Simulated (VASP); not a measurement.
Write the native input for VASP 6.6.1 that does the following.

```yaml
Task: relaxation of cell and atoms
Functional: PBE
Potentials_or_basis: VASP PAW PBE potentials, release 64 (V_sv, N)
Cutoff: 600 eV
k_mesh: 12 × 12 × 12
Occupations: gaussian, width 0.1 eV
Spin: no spin polarisation
Dipole_correction: no
Further_INCAR_settings: ALGO = Normal; EDIFF = 1e-06; IBRION = 2; EDIFFG = -0.005; NSW = 100; ISIF = 3
```

The structure of VN2 lies in POSCAR:

```
VN2
1.0
   -2.1507500000      2.1507500000      2.4913500000
    2.1507500000     -2.1507500000      2.4913500000
    2.1507500000      2.1507500000     -2.4913500000
V N
2 4
Direct
    0.2500000000      0.2500000000      0.0000000000
    0.7500000000      0.7500000000      0.0000000000
    0.1151000000      0.6151000000      0.7302000000
    0.6151000000      0.8849000000      0.5000000000
    0.8849000000      0.3849000000      0.2698000000
    0.3849000000      0.1151000000      0.5000000000
```

The input as run:

INCAR

```
PREC = Accurate
ENCUT = 600
EDIFF = 1E-6
ISMEAR = 0
SIGMA = 0.1
LREAL = False
LASPH = True
NELM = 100
ALGO = Normal
ISIF = 3
LWAVE = False
LCHARG = False
GGA = PE
IBRION = 2
NSW = 100
EDIFFG = -0.005
```

KPOINTS

```
Automatic mesh
0
Gamma
  12 12 12
```

Potentials or basis: VASP PAW PBE potentials, release 64 (V_sv, N).

The run is started by

```bash
$ cat potpaw_PBE.64/V_sv/POTCAR potpaw_PBE.64/N/POTCAR > POTCAR
$ mpirun -np 1 vasp_std > vasp.out
```

Results of the run:

| Item | Value |
| --- | --- |
| Relaxed volume | 7.69 Å³/atom |
| Relaxed cell | a = 3.931 Å, b = 3.931 Å, c = 3.931 Å, α = 113.55°, β = 113.55°, γ = 101.59° |
| Space group after relaxing (to 0.1 Å) | I4/mcm (No. 140) |
| Energy gained by relaxing | 1.1 meV/atom |
| Ionic steps | 6 |
| Pressure after relaxing | 0.0 GPa |
| Band gap on the k mesh | zero (bands 23 and 24 overlap by 0.39 eV) |

Caveat: the run has no spin polarisation.

Wall time 16 min on 1 thread of Intel Xeon 8259CL (shared host), peak memory 0.34 GiB.
